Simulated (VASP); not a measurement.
# CuB (P-6m2) in VASP: further runs

The runs below take CuB through relaxation of cell and atoms, single point, with PBE.

Everything below comes from runs of VASP 6.6.1. Logs are shortened: lines on timing, memory, paths and dates and some standing lists are left out, and cuts for length are marked.

### 1 The cell of the first run

The structure is hexagonal, space group P-6m2 (No. 187). Conventional cell: a = 2.340 Å, b = 2.340 Å, c = 4.302 Å, α = 90.00°, β = 90.00°, γ = 120.00°. Within 3.1 Å of Cu (site symmetry -6m2) lie 6 Cu at 2.34 Å and 6 B at 2.54 Å. B (site symmetry -6m2) has 6 B at 2.34 Å and 6 Cu at 2.54 Å within 3.1 Å.

The cell was generated, and may not be a known phase.

### 2 Relaxation of cell and atoms, PBE

File INCAR:

```
PREC     = Accurate       # precision mode
ENCUT    = 600            # plane-wave cutoff, eV
EDIFF    = 1E-7           # SCF threshold, eV
ISMEAR   = 0              # smearing method
SIGMA    = 0.1            # smearing width, eV
LREAL    = F              # projectors in reciprocal space
LASPH    = T              # aspherical terms in the spheres
NELM     = 120            # most SCF steps
ALGO     = Normal         # electronic algorithm
ISIF     = 3              # what is computed and relaxed
LWAVE    = F              # write WAVECAR
LCHARG   = F              # write CHGCAR
GGA      = PE             # functional
IBRION   = 2              # ionic algorithm
NSW      = 90             # ionic steps
EDIFFG   = -0.04          # ionic threshold
GGA_COMPAT= F            
NELMIN   = 4
```

File KPOINTS:

```
Automatic mesh
0
Gamma
  12 12 4
```

File POSCAR:

```
CuB
1.0
    2.3402887600      0.0000000000      0.0000000000
   -1.1701443800      2.0267495200      0.0000000000
    0.0000000000      0.0000000000      4.3016871300
Cu B
1 1
Direct
    0.6666666700      0.3333333300      0.0000000000
    0.0000000000      0.0000000000      0.5000000000
```

Potentials or basis: VASP PAW PBE potentials, release 64 (Cu, B).

Started as:

```console
> cat potpaw_PBE.64/Cu/POTCAR potpaw_PBE.64/B/POTCAR > POTCAR
> mpirun -np 1 vasp_std > vasp.out
```

OUTCAR:

```text
PREC = Accurate
   ENCUT = 600
   EDIFF = 1E-7
   ISMEAR = 0
   LREAL = F
   LASPH = T
   NELM = 120
   ISIF = 3
   GGA = PE
   IBRION = 2
   NSW = 90
   EDIFFG = -0.04
   NELMIN = 4

 ion  position               nearest neighbor table
   1  0.667  0.333  0.000-
   2  0.000  0.000  0.500-

  LATTYP: Found a hexagonal cell.
 ALAT       =     2.3402887600
 C/A-ratio  =     1.8381010085

  Lattice vectors:

 A1 = (   2.3402887600,   0.0000000000,   0.0000000000)
 A2 = (  -1.1701443800,   2.0267495200,   0.0000000000)
 A3 = (   0.0000000000,   0.0000000000,   4.3016871300)

Analysis of symmetry for initial positions (statically):
=====================================================================
 Subroutine PRICEL returns:
 Original cell was already a primitive cell.

 Routine SETGRP: Setting up the symmetry group for a
 hexagonal supercell.

 Subroutine GETGRP returns: Found 12 space group operations
 (whereof 12 operations were pure point group operations)
 out of a pool of 24 trial point group operations.

The static configuration has the point symmetry D_3h.

Analysis of symmetry for dynamics (positions and initial velocities):
=====================================================================
 Subroutine PRICEL returns:
 Original cell was already a primitive cell.

 Routine SETGRP: Setting up the symmetry group for a
 hexagonal supercell.

 Subroutine GETGRP returns: Found 12 space group operations
 (whereof 12 operations were pure point group operations)
 out of a pool of 24 trial point group operations.

The dynamic configuration has the point symmetry D_3h.

 Subroutine INISYM returns: Found 12 space group operations
 (whereof 12 operations are pure point group operations),
 and found     1 'primitive' translations

----------------------------------------------------------------------------------------

                                     Primitive cell

  volume of cell :      20.4037

  direct lattice vectors                    reciprocal lattice vectors
     2.340288760  0.000000000  0.000000000     0.427297698  0.246700441  0.000000000
    -1.170144380  2.026749520  0.000000000     0.000000000  0.493400882  0.000000000
     0.000000000  0.000000000  4.301687130     0.000000000  0.000000000  0.232466930

  length of vectors
     2.340288760  2.340288761  4.301687130     0.493400882  0.493400882  0.232466930

  position of ions in fractional coordinates (direct lattice)
[... 107 lines left out ...]
   IVDW    =     0    specifies the selected vdW correction
   LEPSILON=     F    determine dielectric tensor
   LRPA    =     F    only Hartree local field effects (RPA)
 conjugate gradient relaxation of ions
 non-spin polarized calculation
 Gauss-broadening in eV      SIGMA  =   0.10
  energy-cutoff  :      600.00
  volume of cell :       20.40
 maximum number of plane-waves:       701
 NGX is ok and might be reduce to    20

--------------------------------------- Ionic step        1  -------------------------------------------

 number of electron      13.9999996 magnetization

 Free energy of the ion-electron system (eV)
  ---------------------------------------------------
  ext. energy  EPLUGINS =         0.00000000
  ---------------------------------------------------
  free energy    TOTEN  =        -8.11203216 eV

  energy without entropy =       -8.10808287  energy(sigma->0) =       -8.11005751

------------------------ aborting loop because EDIFF is reached ----------------------------------------

  FORCE on cell =-STRESS in cart. coord.  units (eV):
  Direction    XX          YY          ZZ          XY          YZ          ZX
  --------------------------------------------------------------------------------------
  -------------------------------------------------------------------------------------
  Total        0.3829294      0.3829294     -3.9854304      0.0000000      0.0000000      0.0000000
  in kB       30.0691332     30.0691332   -312.9518066      0.0000000      0.0000000      0.0000000
  external PRESSURE =     -84.2711801 kB  Pullay stress =       0.0000000 kB
[... 89 lines left out ...]
  FREE ENERGIE OF THE ION-ELECTRON SYSTEM (eV)
  ---------------------------------------------------
  free  energy   TOTEN  =        -7.4019582917 eV

  energy  without entropy=       -7.4009023834  energy(sigma->0) =       -7.40143034

 E-fermi :  10.1487     XC(G=0): -13.2682

 val. band max:       10.0512878765   @ k =   0.3333   0.3333   0.5000
 cond. band min:      10.1493276420   @ k =   0.2500   0.2500   0.0000
 fundamental gap:      0.0980397655
 Fermi energy:        10.1487386034

 k-point     1 :       0.0000    0.0000    0.0000
  band No.  band energies     occupation
      1      -4.4714      2.00000
      2       3.3353      2.00000
      3       5.2394      2.00000
      4       5.2394      2.00000
      5       5.8385      2.00000
      6       6.2054      2.00000
      7       6.2054      2.00000
      8      13.4918      0.00000
      9      18.6454      0.00000
     10      18.6454      0.00000
     11      30.0963      0.00000
[... 310 lines left out ...]
  band No.  band energies     occupation
      1      -0.5954      2.00000
      2       3.1462      2.00000
      3       4.3374      2.00000
      4       5.1328      2.00000
      5       5.8085      2.00000
      6       6.5371      2.00000
      7       7.8950      2.00000
      8      11.5386      0.00000
      9      15.9914      0.00000
     10      17.6525      0.00000
     11      21.6837      0.00000

 [... further k-points ...]

[... ionic steps 4 to 8 ...]

--------------------------------------- Ionic step        9  -------------------------------------------

 number of electron      14.0000000 magnetization

------------------------ aborting loop because EDIFF is reached ----------------------------------------
[... 67 lines left out ...]
--------------------------------------- Ionic step       11  -------------------------------------------

 number of electron      14.0000006 magnetization

 Free energy of the ion-electron system (eV)
  ---------------------------------------------------
  ext. energy  EPLUGINS =         0.00000000
  ---------------------------------------------------
  free energy    TOTEN  =        -8.96793915 eV

  energy without entropy =       -8.96390342  energy(sigma->0) =       -8.96592129

 E-fermi :   8.7095     XC(G=0): -12.7474

 val. band max:        8.6672631707   @ k =   0.3333   0.3333   0.5000
 cond. band min:       8.7761092751   @ k =   0.4167   0.1667   0.5000
 fundamental gap:      0.1088461044
 Fermi energy:         8.7094803475

 k-point     1 :       0.0000    0.0000    0.0000
  band No.  band energies     occupation
      1      -4.8044      2.00000
      2       2.8541      2.00000
      3       4.0713      2.00000
      4       4.0713      2.00000
      5       4.7539      2.00000
      6       4.7539      2.00000
      7       6.5333      2.00000
      8      14.3074      0.00000
      9      15.3715      0.00000
     10      15.3715      0.00000
     11      25.4030      0.00000
[... 351 lines left out ...]
  FREE ENERGIE OF THE ION-ELECTRON SYSTEM (eV)
  ---------------------------------------------------
  free  energy   TOTEN  =        -8.9679391494 eV

  energy  without entropy=       -8.9639034248  energy(sigma->0) =       -8.96592129

 reached required accuracy - stopping structural energy minimisation
```

CONTCAR:

```text
CuB
   1.00000000000000
     2.5806028492786508    0.0000000000000000    0.0000000000000000
    -1.2903014246393254    2.2348676267330272   -0.0000000000000000
    -0.0000000000000000    0.0000000000000000    3.1752931356534702
  Cu              B
     1     1
Direct
     0.6666666699999979    0.3333333300000021    0.0000000000000000
     0.0000000000000000    0.0000000000000000    0.5000000000000000

  0.00000000E+00  0.00000000E+00  0.00000000E+00
  0.00000000E+00  0.00000000E+00  0.00000000E+00
```

It took 2.6 min on 1 thread of Intel Xeon 8481C, shared host; peak memory 0.16 GiB.

What came out:

* Free energy: -8.9679 eV
* Relaxed volume: 9.16 Å³/atom
* Relaxed cell: a = 2.581 Å, b = 2.581 Å, c = 3.175 Å, α = 90.00°, β = 90.00°, γ = 120.00°
* Space group after relaxing (to 0.1 Å): P-6m2 (No. 187)
* Pressure after relaxing: 0.0 GPa
* Band gap on the k mesh: zero (bands 7 and 8 overlap by 2.88 eV)

Stress tensor (GPa, compression positive):
```
-0.09  0.00  0.00
 0.00 -0.09  0.00
 0.00  0.00  0.21
```

Final structure:
```
CELL_PARAMETERS angstrom
2.58060 0.00000 0.00000
-1.29030 2.23487 0.00000
0.00000 0.00000 3.17529
ATOMIC_POSITIONS crystal
Cu 0.66667 0.33333 0.00000
B 0.00000 0.00000 0.50000
```

Levels at points of the mesh, in eV from the Fermi level:
```tsv
k point	band 4	band 5	band 6	band 7	band 8	band 9	band 10	band 11
(0.00, 0.00, 0.00)	-4.64	-3.96	-3.96	-2.18	5.60	6.66	6.66	16.69
(0.50, 0.00, 0.00)	-5.35	-4.19	-3.30	-1.95	3.07	3.58	8.44	10.82
(0.00, 0.00, 0.50)	-4.52	-4.39	-4.17	-4.17	6.90	6.90	12.48	18.83
(0.50, 0.00, 0.50)	-4.70	-3.99	-3.29	-2.82	-0.07	2.74	5.19	12.79
```

Caveat: the k points lie up to 0.49 Å⁻¹ apart in the final cell, too coarse for converged energies and pressures of a metal; a cell axis changed by over 15 % at a fixed basis, so the end point is rough.

### 3 Single point, PBE

This run uses another cell than the first one, of 9.07 Å³/atom.

File INCAR:

```
SYSTEM = CuB
PREC = Accurate ; ENCUT = 600
EDIFF = 1E-6 ; ISMEAR = 0
SIGMA = 0.1 ; LREAL = .False.
LASPH = .True. ; NELM = 120
ALGO = Normal ; ISIF = 2
LWAVE = .False. ; LCHARG = .True.
GGA = PE ; LELF = .True.
LVHAR = .True. ; NBANDS = 14
GGA_COMPAT = .False.
```

File KPOINTS:

```
Automatic mesh
0
Gamma
  6 6 6
  0 0 0
```

File POSCAR:

```
CuB
1.0
    2.5268572407      0.0000000000      0.0000000000
   -1.2634286203      2.1883225622      0.0000000000
    0.0000000000      0.0000000000      3.2798553835
Cu B
1 1
Direct
    0.6666666667      0.3333333333      0.0000000000
    0.0000000000      0.0000000000      0.5000000000
```

Potentials or basis: VASP PAW PBE potentials, release 64 (Cu, B).

Started as:

```console
> cat potpaw_PBE.64/Cu/POTCAR potpaw_PBE.64/B/POTCAR > POTCAR
> mpirun -np 1 vasp_std > vasp.out
```

OUTCAR:

```text
SYSTEM = CuB
   PREC = Accurate
   ENCUT = 600
   EDIFF = 1E-6
   ISMEAR = 0
   LREAL = .False.
   LASPH = .True.
   NELM = 120
   ISIF = 2
   GGA = PE

 ion  position               nearest neighbor table
   1  0.667  0.333  0.000-   2 2.19   2 2.19   2 2.19   2 2.19   2 2.19   2 2.19
   2  0.000  0.000  0.500-   1 2.19   1 2.19   1 2.19   1 2.19   1 2.19   1 2.19

  LATTYP: Found a hexagonal cell.
 ALAT       =     2.5268572407
 C/A-ratio  =     1.2979978966

  Lattice vectors:

[... 596 lines left out ...]

  FORCE on cell =-STRESS in cart. coord.  units (eV):
  Direction    XX          YY          ZZ          XY          YZ          ZX
  --------------------------------------------------------------------------------------
  -------------------------------------------------------------------------------------
  Total        0.0509886      0.0509886      0.1600529      0.0000000     -0.0000000      0.0000000
  in kB        4.5044017      4.5044017     14.1392851      0.0000000     -0.0000000      0.0000000
  external PRESSURE =       7.7160295 kB  Pullay stress =       0.0000000 kB

 VOLUME and BASIS-vectors are now :
 -----------------------------------------------------------------------------
  energy-cutoff  :      600.00
  volume of cell :       18.14
      direct lattice vectors                 reciprocal lattice vectors
     2.526857241  0.000000000  0.000000000     0.395748515  0.228485512  0.000000000
    -1.263428620  2.188322562  0.000000000     0.000000000  0.456971023  0.000000000
     0.000000000  0.000000000  3.279855384     0.000000000  0.000000000  0.304891492

 POSITION                                       TOTAL-FORCE (eV/Angst)
 -----------------------------------------------------------------------------------
      1.26343      0.72944      0.00000         0.000000      0.000000      0.000000
      0.00000      0.00000      1.63993        -0.000000      0.000000      0.000000
 -----------------------------------------------------------------------------------
    total drift:                               -0.000001      0.000001      0.000000

  FREE ENERGIE OF THE ION-ELECTRON SYSTEM (eV)
  ---------------------------------------------------
  free  energy   TOTEN  =        -9.0183102138 eV

  energy  without entropy=       -9.0172472158  energy(sigma->0) =       -9.01777871
```

stdout:

```text
POSCAR found type information on POSCAR CuB
 POSCAR found :  2 types and       2 ions
 scaLAPACK will be used
 LDA part: xc-table for (Slater+PW92), standard interpolation
 POSCAR, INCAR and KPOINTS ok, starting setup
 FFT: planning ... GRIDC
 FFT: planning ... GRID_SOFT
 FFT: planning ... GRID
 WAVECAR not read
 entering main loop
```

Run time: 11 s. Hardware: 1 thread of Intel Xeon 8481C, shared host; peak memory 0.13 GiB.

Results:

| Property | Result |
| --- | --- |
| Free energy | -9.0183 eV |
| Pressure | 0.8 GPa |
| Band gap on the k mesh | zero (bands 7 and 8 overlap by 2.44 eV) |

Stress tensor (GPa, compression positive):
```
0.45 0.00 0.00
0.00 0.45 0.00
0.00 0.00 1.41
```

Levels at points of the mesh, in eV from the Fermi level:
| k point | band 4 | band 5 | band 6 | band 7 | band 8 | band 9 | band 10 | band 11 |
| --- | --- | --- | --- | --- | --- | --- | --- | --- |
| (0.00, 0.00, 0.00) | -4.64 | -3.90 | -3.90 | -2.95 | 4.51 | 7.14 | 7.14 | 17.66 |
| (0.50, 0.00, 0.00) | -5.45 | -4.16 | -3.22 | -1.86 | 3.30 | 3.51 | 7.63 | 10.14 |
| (0.00, 0.00, 0.50) | -4.56 | -4.56 | -4.06 | -4.06 | 7.32 | 7.32 | 11.91 | 17.66 |
| (0.50, 0.00, 0.50) | -4.57 | -4.07 | -3.21 | -2.86 | -0.26 | 2.83 | 5.32 | 13.26 |

Caveat: the k points lie up to 0.48 Å⁻¹ apart, too coarse for converged energies and pressures of a metal.

The gap in the log of VASP goes by the Fermi energy; the results here count the filled bands.